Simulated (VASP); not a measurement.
Input of a VASP 6.6.1 run:

Contents of INCAR:

```
PREC = Accurate
ENCUT = 600
EDIFF = 1E-6
ISMEAR = 1
SIGMA = 0.1
LREAL = False
LASPH = True
NELM = 120
ALGO = Normal
ISIF = 2
LWAVE = False
LCHARG = False
GGA = PE
NBANDS = 22
GGA_COMPAT = False
```

KPOINTS

```
regular mesh
0
Gamma
  10 10 3
```

File POSCAR:

```
Re
1.0
    2.7630335527      0.0000002883      0.0000000000
   -1.3815170261      2.3928571040      0.0000000000
    0.0000000000      0.0000000000      8.9141362308
Re
4
Direct
    0.0000000000      0.0000000000      0.0000000000
    0.3333333333      0.6666666667      0.2500000000
    0.0000000000      0.0000000000      0.5000000000
    0.6666666667      0.3333333333      0.7500000000
```

Potentials or basis: VASP PAW PBE potentials, release 64 (Re).

Run with:

```console
$ cat potpaw_PBE.64/Re/POTCAR > POTCAR
$ mpirun -np 1 vasp_std > vasp.out
```

Problem. Estimate the pressure.

Solution. 4.8 GPa.

Problem. What does it give for the band gap on the k mesh?

Solution. Zero (bands 14 and 15 overlap by 2.49 eV).

Caveat: the cell stands under pressure; spin-orbit coupling is left out, which moves the levels of the heavy elements.

The PBE single point behind this (4 atoms in its input) took 28 s on one MPI rank of Intel Xeon 8481C. The host was shared with other jobs.
